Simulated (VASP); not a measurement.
# B23N24 (a cell with a defect) in VASP: notebook

B23N24 (a cell with a defect) is run at these levels: PBE; tasks: single point.

Everything below comes from runs of VASP 6.6.1. Logs are shortened: lines on timing, memory, paths and dates and some standing lists are left out, and cuts for length are marked.

### 1 The cell of the first run

The cell holds a defect, 47 atoms: a = 7.922 Å, b = 7.922 Å, c = 8.654 Å, α = 105.85°, β = 105.85°, γ = 113.78°.

### 2 Single point, PBE, collinear spin

The input, INCAR:

```
SYSTEM = B23N24
ALGO = Normal ; EDIFF = 1E-6
ENCUT = 520 ; GGA = PE
ISIF = 2 ; ISMEAR = 0
ISPIN = 2 ; LASPH = .True.
LCHARG = .False. ; LORBIT = 11
LREAL = Auto ; LUSENCCL = .False.
LWAVE = .False. ; MAGMOM = 0 0.5 0.5 0 0.5 0 0 0 0.5 0.5 0.5 0 0 0 0 0 0 0 0 0 0 0 0 0 0 0 0 0 0 0 0 0 0 0 0 0.5 0 0.5 0 0 0 0 0 0 0 0 0.5
NBANDS = 128 ; NELM = 150
PREC = Accurate ; SIGMA = 0.05
```

The input, KPOINTS:

```
k-points
0
Gamma
  2 2 2
  0 0 0
```

The input, POSCAR:

```
B23N24
1.0
    3.7473600000     -2.1635390000     -6.6357000000
    3.7473600000     -2.1635390000      6.6357000000
   -7.4947200000     -4.3270790000      0.0000000000
B N
23 24
Direct
    0.2096888055      0.4599223717      0.8334417573
    0.3788601068      0.6291068955      0.6686533199
    0.8753325074      0.1255036959      0.6665365362
    0.0438500455      0.2940684139      0.5001085411
    0.5457312992      0.7958737341      0.5018078018
    0.7105149029      0.9606984036      0.3326199503
    0.2113706764      0.4615446782      0.3342883617
    0.3771754095      0.6274095964      0.1667974500
    0.8774315307      0.1275521370      0.1651184230
    0.0422619073      0.2924122280      0.0003548746
    0.5436302127      0.7938692649     -0.0017400005
    0.6238902073      0.3727956732      0.8335653499
    0.1225804434      0.8741072156      0.8335639166
    0.2908573616      0.0396702710      0.6670849129
    0.7894515798      0.5410779279      0.6670868378
    0.9566762351      0.7071564726      0.5003441619
    0.4569235016      0.2069078839      0.5003446183
    0.6234599323      0.3737024007      0.3335668989
    0.1234774103      0.8736824171      0.3335630198
    0.2899056639      0.0403679869      0.1667841080
    0.7901489163      0.5401241988      0.1667837615
    0.9559286342      0.7075594697      0.0000443367
    0.4573378321      0.2061514521      0.0000453552
    0.4567409623      0.2067962145      0.8335650481
    0.9565578943      0.7069780497      0.8335650426
    0.1233067284      0.8736153488      0.6669062827
    0.6234025894      0.3735192586      0.6669077331
    0.7898399727      0.5405740044      0.5002414683
    0.2903424371      0.0400717704      0.5002410810
    0.4567713162      0.2070049624      0.3335660487
    0.9567837790      0.7069906581      0.3335640625
    0.1231807947      0.8738818562      0.1668889880
    0.6236617698      0.3734030017      0.1668898649
    0.7900551379      0.5401806190      0.0002216245
    0.2899744841      0.0402645516      0.0002215185
    0.8837037258      0.1338955776      0.8334382326
    0.3756191144      0.6258969321      0.8334439126
    0.5374720600      0.7876142484      0.6603765220
    0.0434921218      0.2937101979      0.6664643201
    0.2105657260      0.4608012398      0.5004741351
    0.7105444654      0.9606606506      0.4985681542
    0.8774774979      0.1276704769      0.3333899740
    0.3775216242      0.6277340043      0.3335016433
    0.5435201435      0.7937757193      0.1664549962
    0.0454566618      0.2955527671      0.1683409486
    0.2104738367      0.4606853391      0.0004128837
    0.7105498111      0.9606476554      0.0065958308
```

Potentials or basis: VASP PAW PBE potentials, release 64 (B, N).

Started as:

```console
cat potpaw_PBE.64/B/POTCAR potpaw_PBE.64/N/POTCAR > POTCAR
mpirun -np 1 vasp_std > vasp.out
```

OUTCAR:

```text
SYSTEM = B23N24
   EDIFF = 1E-6
   ENCUT = 520
   GGA = PE
   ISIF = 2
   ISMEAR = 0
   ISPIN = 2
   LASPH = .True.
   LORBIT = 11
   LREAL = Auto
   NELM = 150
   PREC = Accurate

 ion  position               nearest neighbor table
   1  0.210  0.460  0.833-  37 1.44  46 1.44  39 1.44
   2  0.379  0.629  0.669-  38 1.41  37 1.44  40 1.46
   3  0.875  0.126  0.667-  36 1.41  41 1.44  39 1.46
   4  0.044  0.294  0.500-  39 1.44  40 1.44  42 1.44
   5  0.546  0.796  0.502-  38 1.41  41 1.44  43 1.46
   6  0.711  0.961  0.333-  41 1.44  44 1.44  42 1.44
[... 27 lines left out ...]
  34  0.790  0.540  0.000-  21 1.44  12 1.44  22 1.44
  35  0.290  0.040  0.000-  20 1.44  23 1.44  13 1.44
  36  0.884  0.134  0.833-   3 1.41  10 1.41
  37  0.376  0.626  0.833-   1 1.44  11 1.44   2 1.44
  38  0.537  0.788  0.660-   5 1.41   2 1.41
  39  0.043  0.294  0.666-   4 1.44   1 1.44   3 1.46
  40  0.211  0.461  0.500-   4 1.44   7 1.44   2 1.46
  41  0.711  0.961  0.499-   6 1.44   3 1.44   5 1.44
  42  0.877  0.128  0.333-   4 1.44   6 1.44   9 1.46
  43  0.378  0.628  0.334-   8 1.44   7 1.44   5 1.46
  44  0.544  0.794  0.166-   8 1.44   6 1.44  11 1.46
  45  0.045  0.296  0.168-   7 1.44  10 1.44   9 1.44
  46  0.210  0.461  0.000-   8 1.44   1 1.44  10 1.46
  47  0.711  0.961  0.007-  11 1.41   9 1.41

  LATTYP: Found a face centered orthorhombic cell.
 ALAT       =     8.6541569143
 B/A-ratio  =     1.5335289308
 C/A-ratio  =     1.7320508857

  Lattice vectors:

 A1 = (  -3.7473600000,  -6.4906180000,   6.6357000000)
 A2 = (   0.0000000000,  -8.6541570000,   0.0000000000)
 A3 = (   3.7473600000,  -2.1635390000,   6.6357000000)

Analysis of symmetry for initial positions (statically):
=====================================================================
 Subroutine PRICEL returns:
 Original cell was already a primitive cell.

 Routine SETGRP: Setting up the symmetry group for a
 face centered orthorhombic supercell.

 Subroutine GETGRP returns: Found  1 space group operations
 (whereof  1 operations were pure point group operations)
 out of a pool of  8 trial point group operations.

The static configuration has the point symmetry C_1 .

Analysis of symmetry for dynamics (positions and initial velocities):
=====================================================================
 Subroutine PRICEL returns:
 Original cell was already a primitive cell.

 Routine SETGRP: Setting up the symmetry group for a
 face centered orthorhombic supercell.

 Subroutine GETGRP returns: Found  1 space group operations
 (whereof  1 operations were pure point group operations)
 out of a pool of  8 trial point group operations.

The dynamic configuration has the point symmetry C_1 .

Analysis of structural, dynamic, and magnetic symmetry:
=====================================================================
 Subroutine PRICEL returns:
 Original cell was already a primitive cell.

 Routine SETGRP: Setting up the symmetry group for a
 face centered orthorhombic supercell.

 Subroutine GETGRP returns: Found  1 space group operations
 (whereof  1 operations were pure point group operations)
 out of a pool of  8 trial point group operations.

The overall configuration has the point symmetry C_1 .

 Subroutine INISYM returns: Found  1 space group operations
 (whereof  1 operations are pure point group operations),
 and found     1 'primitive' translations

----------------------------------------------------------------------------------------

                                     Primitive cell

  volume of cell :     430.3947

  direct lattice vectors                    reciprocal lattice vectors
     3.747360000 -2.163539000 -6.635700000     0.066713641 -0.115551405 -0.075350001
     3.747360000 -2.163539000  6.635700000     0.066713641 -0.115551405  0.075350001
    -7.494720000 -4.327079000  0.000000000    -0.066713625 -0.115551405  0.000000000

[... 137 lines left out ...]
  0.500000  0.500000  0.500000      1.000000
   k-points           NKPTS =      8   k-points in BZ     NKDIM =      8   number of bands    NBANDS=    128
   number of dos      NEDOS =    301   number of ions     NIONS =     47
   total plane-waves  NPLWV = 230400
   dimension x,y,z NGX =    60 NGY =   60 NGZ =   64
   dimension x,y,z NGXF=   120 NGYF=  120 NGZF=  128
   ions per type =              23  24
   NGX,Y,Z   is equivalent  to a cutoff of  12.59, 12.59, 12.29 a.u.
   NGXF,Y,Z  is equivalent  to a cutoff of  25.18, 25.18, 24.59 a.u.
 SYSTEM =  B23N24
   PREC   = accura    normal or accurate (medium, high low for compatibility)
   ISTART =      0    job   : 0-new  1-cont  2-samecut
   ICHARG =      2    charge: 1-file 2-atom 10-const
   ISPIN  =      2    spin polarized calculation?
   LNONCOLLINEAR =      F non collinear calculations
   LSORBIT =      F    spin-orbit coupling
   LASPH  =      T    aspherical Exc in radial PAW
   ENCUT  =  520.0 eV  38.22 Ry    6.18 a.u.  14.73 14.73 16.09*2*pi/ulx,y,z
   NELM   =    150;   NELMIN=  2; NELMDL= -5     # of ELM steps
   EDIFF  = 0.1E-05   stopping-criterion for ELM
   LREAL  =      T    real-space projection
   EDIFFG = 0.1E-04   stopping-criterion for IOM
   NSW    =      0    number of steps for IOM
   IBRION =     -1    ionic relax: 0-MD 1-quasi-New 2-CG
   NFREE  =      0    steps in history (QN), initial steepest desc. (CG)
   ISIF   =      2    stress and relaxation
   ISYM   =      2    0-nonsym 1-usesym 2-fastsym
   POTIM  = 0.5000    time-step for ionic-motion
   TEBEG  =    0.0;   TEEND  =   0.0 temperature during run
   PSTRESS=    0.0 pullay stress
   NELECT =     189.0000    total number of electrons
   NUPDOWN=      -1.0000    fix difference up-down
   EMIN   =  10.00;   EMAX   =-10.00  energy-range for DOS
   EFERMI =   0.00;   METHOD = LEGACY
   ISMEAR =     0;   SIGMA  =   0.05  broadening in eV -4-tet -1-fermi 0-gaus
   EFERMI_NEDOS =   21; number of points for ismear=-14 and -15
   IALGO  =     38    algorithm
   IMIX   =      4    mixing-type and parameters
     AMIX     =   0.40;   BMIX     =  1.00
     AMIX_MAG =   1.60;   BMIX_MAG =  1.00
  volume/ion in A,a.u.               =       9.16        61.80
  Fermi-wavevector in a.u.,A,eV,Ry     =   1.244342  2.351466 21.067087  1.548387
  Thomas-Fermi vector in A             =   2.378613
   LORBIT       =     11    0 simple, 1 ext, 2 COOP (PROOUT), +10 PAW based schemes
   GGA     = PE    functional components
   LHFCALC =     F    Hartree Fock is set to
   AEXX    =    0.0000 exact exchange contribution
   IVDW    =     0    specifies the selected vdW correction
   LEPSILON=     F    determine dielectric tensor
   LRPA    =     F    only Hartree local field effects (RPA)
 spin polarized calculation
 Gauss-broadening in eV      SIGMA  =   0.05
  energy-cutoff  :      520.00
  volume of cell :      430.39
 maximum number of plane-waves:     11612
 NGX is ok and might be reduce to    60

 number of electron     188.9999990 magnetization       2.9999832

 Free energy of the ion-electron system (eV)
  ---------------------------------------------------
  ext. energy  EPLUGINS =         0.00000000
  ---------------------------------------------------
  free energy    TOTEN  =      -405.16945605 eV

  energy without entropy =     -405.15970591  energy(sigma->0) =     -405.16458098

 E-fermi :   2.2786     XC(G=0):  -9.9992

 val. band max:        2.1501666964   @ k =   0.5000   0.5000   0.0000
 cond. band min:       2.2869050851   @ k =   0.5000   0.5000   0.5000
 fundamental gap:      0.1367383887
 Fermi energy:         2.2785997177

 spin component 1

 k-point     1 :       0.0000    0.0000    0.0000
  band No.  band energies     occupation
      1     -15.7728      1.00000
      2     -15.4742      1.00000
      3     -14.3504      1.00000
      4     -14.3200      1.00000
      5     -14.3114      1.00000
      6     -14.1811      1.00000
[... 861 lines left out ...]
    105       8.0440      0.00000
    106       8.0676      0.00000
 Fermi energy:         2.2785997177

 spin component 2

 k-point     1 :       0.0000    0.0000    0.0000
  band No.  band energies     occupation
      1     -15.6962      1.00000
      2     -15.4095      1.00000
      3     -14.2537      1.00000
      4     -14.2331      1.00000
      5     -14.2105      1.00000
      6     -14.0701      1.00000
[... 861 lines left out ...]
    105       8.0527      0.00000
    106       8.1064      0.00000
 [bands above 106 left out]

------------------------ aborting loop because EDIFF is reached ----------------------------------------

  FORCE on cell =-STRESS in cart. coord.  units (eV):
  Direction    XX          YY          ZZ          XY          YZ          ZX
  --------------------------------------------------------------------------------------
  -------------------------------------------------------------------------------------
  Total       18.2277813     18.3068362      7.2782008      0.0775025      0.0006563     -0.0001810
  in kB       67.8543143     68.1486021     27.0936609      0.2885090      0.0024433     -0.0006738
  external PRESSURE =      54.3655258 kB  Pullay stress =       0.0000000 kB

 VOLUME and BASIS-vectors are now :
 -----------------------------------------------------------------------------
  energy-cutoff  :      520.00
  volume of cell :      430.39
      direct lattice vectors                 reciprocal lattice vectors
     3.747360000 -2.163539000 -6.635700000     0.066713641 -0.115551405 -0.075350001
     3.747360000 -2.163539000  6.635700000     0.066713641 -0.115551405  0.075350001
    -7.494720000 -4.327079000  0.000000000    -0.066713625 -0.115551405  0.000000000

 POSITION                                       TOTAL-FORCE (eV/Angst)
 -----------------------------------------------------------------------------------
     -3.73714     -5.05510      1.66047        -0.002395      0.003783      0.001249
     -1.23415     -5.07409      1.66056         0.000043     -0.008331     -0.001802
     -1.24501     -5.04950     -4.97564        -0.008719     -0.004282     -0.000318
     -2.48187     -2.89511      1.66037         0.003129      0.002803      0.000021
      1.26657     -5.07398      1.65987         0.011256     -0.007813      0.000984
      3.76974     -5.05501      1.66014        -0.004809     -0.001324      0.000433
[... 39 lines left out ...]
      2.51198     -1.45387      1.66033         0.001089     -0.005769     -0.000336
      6.21314     -3.64424      1.65957         0.004472     -0.002175      0.001448
 -----------------------------------------------------------------------------------
    total drift:                               -0.003586      0.001151     -0.000146

  FREE ENERGIE OF THE ION-ELECTRON SYSTEM (eV)
  ---------------------------------------------------
  free  energy   TOTEN  =      -405.1694560526 eV

  energy  without entropy=     -405.1597059104  energy(sigma->0) =     -405.16458098

 total charge

# of ion       s       p       d       tot
------------------------------------------
    1        0.750   1.445   0.000   2.195
    2        0.752   1.456   0.000   2.208
    3        0.752   1.456   0.000   2.208
    4        0.749   1.439   0.000   2.188
    5        0.752   1.456   0.000   2.208
    6        0.750   1.446   0.000   2.196
[... 39 lines left out ...]
   46        1.230   2.784   0.000   4.014
   47        1.254   2.570   0.000   3.824
--------------------------------------------------
tot         46.793  99.610   0.000 146.403

 magnetization (x)

# of ion       s       p       d       tot
------------------------------------------
    1       -0.002  -0.008   0.000  -0.009
    2       -0.001  -0.005   0.000  -0.006
    3       -0.001  -0.005   0.000  -0.006
    4        0.002   0.005   0.000   0.007
    5       -0.001  -0.005   0.000  -0.006
    6       -0.002  -0.007   0.000  -0.009
[... 39 lines left out ...]
   46        0.005   0.059   0.000   0.064
   47        0.044   0.518   0.000   0.562
--------------------------------------------------
tot          0.162   2.088   0.000   2.251
```

Run time: 6.5 min. Hardware: 1 × NVIDIA H100 80GB with 1 thread of AMD EPYC 7R13 (Zen 3), shared host; peak memory 1.8 GiB.

Results:

* Free energy: -405.1695 eV
* Pressure: 5.4 GPa
* Largest force: 0.014 eV/Å
* Band gap on the k mesh: zero (filled and empty bands overlap)
* Net moment: 3.00 μB per cell
* Site moments: B -0.01, +0.01, -0.00 (each value once); N +0.01, +0.00, +0.56, +0.07, +0.06 (each value once) μB
* Valence electrons inside the program's atomic spheres: B 2.19, 2.21, 2.20, 2.18 (each value once); N 4.03, 3.82, 4.01 (each value once)

Forces on the atoms (eV/Å):
```
B   -0.002  0.004  0.001
B    0.000 -0.008 -0.002
B   -0.009 -0.004  0.000
B    0.003  0.003  0.000
B    0.011 -0.008  0.001
B   -0.005 -0.001  0.000
B   -0.004  0.006  0.001
B    0.000  0.000 -0.001
B    0.005  0.004  0.001
B   -0.005  0.012  0.001
B    0.006  0.002 -0.001
B    0.001  0.000  0.000
B    0.000  0.000  0.000
B    0.003  0.001  0.002
B    0.003  0.001  0.000
B   -0.001  0.003  0.003
B    0.000  0.003 -0.004
B    0.000  0.000 -0.001
B   -0.001  0.000  0.001
B    0.000 -0.003  0.003
B    0.000 -0.003 -0.004
B   -0.003 -0.001  0.000
B   -0.003 -0.002  0.001
N   -0.002  0.001  0.000
N   -0.001  0.000 -0.002
N   -0.001 -0.002 -0.001
N   -0.001 -0.002  0.001
N   -0.001 -0.001  0.000
N    0.000  0.000  0.000
N    0.000  0.000  0.000
N    0.000  0.000  0.001
N    0.000  0.001  0.000
N    0.000  0.001  0.000
N    0.002  0.001  0.001
N    0.001  0.002 -0.001
N   -0.002 -0.003 -0.001
N   -0.005  0.001  0.000
N   -0.003  0.002  0.001
N    0.004 -0.003  0.000
N   -0.001  0.005 -0.001
N    0.004  0.007  0.001
N   -0.002 -0.008 -0.001
N    0.002 -0.001 -0.001
N    0.001  0.003 -0.001
N    0.000 -0.005  0.001
N    0.001 -0.006  0.000
N    0.004 -0.002  0.001
```

Stress tensor (GPa, compression positive):
```
6.79 0.03 0.00
0.03 6.81 0.00
0.00 0.00 2.71
```

Caveat: the k points lie up to 0.48 Å⁻¹ apart.

(Part 1 of 3 ends here.)

The gap in the log of VASP goes by the Fermi energy; the results here count the filled bands.